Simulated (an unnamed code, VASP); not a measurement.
**C: VASP beside the unnamed code**

INCAR

```
SYSTEM = C
PREC = Accurate ; ENCUT = 600
EDIFF = 1E-6 ; ISMEAR = 0
SIGMA = 0.02 ; LREAL = .False.
LASPH = .True. ; NELM = 120
ALGO = Normal ; ISIF = 2
LWAVE = .False. ; LCHARG = .False.
GGA = CA ; NBANDS = 11
GGA_COMPAT = .False.
```

Contents of KPOINTS:

```
regular mesh
0
Gamma
  12 12 12
  0 0 0
```

The input POSCAR:

```
C
1.0
    0.0000000000      1.7657234643      1.7657234643
    1.7657234643      0.0000000000      1.7657234643
    1.7657234643      1.7657234643      0.0000000000
C
2
Direct
    0.0000000000      0.0000000000      0.0000000000
    0.2500000000      0.2500000000      0.2500000000
```

Input for the unnamed code:

```yaml
crystal:
  lattice:
    - [0.0, 1.7657234643, 1.7657234643]
    - [1.7657234643, 0.0, 1.7657234643]
    - [1.7657234643, 1.7657234643, 0.0]
  atoms:
    - { symbol: C, position: [0.0, 0.0, 0.0] }
    - { symbol: C, position: [0.25, 0.25, 0.25] }
basis:
  ecutwfc: 420
kpoints:
  mp_grid: { grid: [12, 12, 12] }
  band_path:
    path:
      - [[0.0, 0.0, 0.0], [0.5, 0.0, 0.5], [0.625, 0.25, 0.625]]
      - [[0.375, 0.375, 0.75], [0.0, 0.0, 0.0], [0.5, 0.5, 0.5], [0.5, 0.25, 0.75], [0.5, 0.0, 0.5]]
    npoints: 10
hamiltonian:
  xc: lda
  pseudopotentials: { kind: paw, paw: { folder: soft_1 } }
scf:
  occupations: { method: gaussian, width: 0.02 }
  n_extra_bands: 7
output:
  forces: true
  stress: true
  eigenvalues: true
```

Alike in both runs: task single point; functional LDA; k mesh 12 × 12 × 12; occupations gaussian, width 0.02 eV; no spin polarisation.

|  | VASP | unnamed code |
| --- | --- | --- |
| version | VASP 6.6.1 | unnamed code |
| potentials or method | VASP PAW LDA potentials, release 64 (C), cutoff 600 eV | scalar-relativistic, plane waves, PAW |
| valence electrons in the cell | 8 | 8 |

The unnamed code gave:

| Property | Result |
| --- | --- |
| gap on the k mesh at the Fermi level (eV) | 4.20 |
| least direct gap on the mesh (eV) | 5.62 |
| pressure (GPa) | 0.0 |

What did VASP give for the same quantities?

gap on the k mesh at the Fermi level (eV): 4.20; least direct gap on the mesh (eV): 5.63; pressure (GPa): 0.9.

LDA's correlation is that of Perdew and Zunger in VASP and of Perdew and Wang (1992) in the unnamed code.

Run times:

|  | VASP | unnamed code |
| --- | --- | --- |
| wall time | not given | 0.27 s |
| run on | 1 core | 4 threads |
| processor | Intel Xeon 6975P-C (Granite Rapids) | Intel Xeon 6975P-C (Granite Rapids) |
| launch command | `mpirun -np 1 vasp_std > vasp.out` | `dft run input.yaml --threads 4 --pin off --max-ram 10240MiB --backend cpu --events-out ev --progress --plain --runs-dir out` |

Each run was timed once on a host shared with other jobs, which can slow it. A run may also have computed things that aren't shown. The unnamed code was a development build.
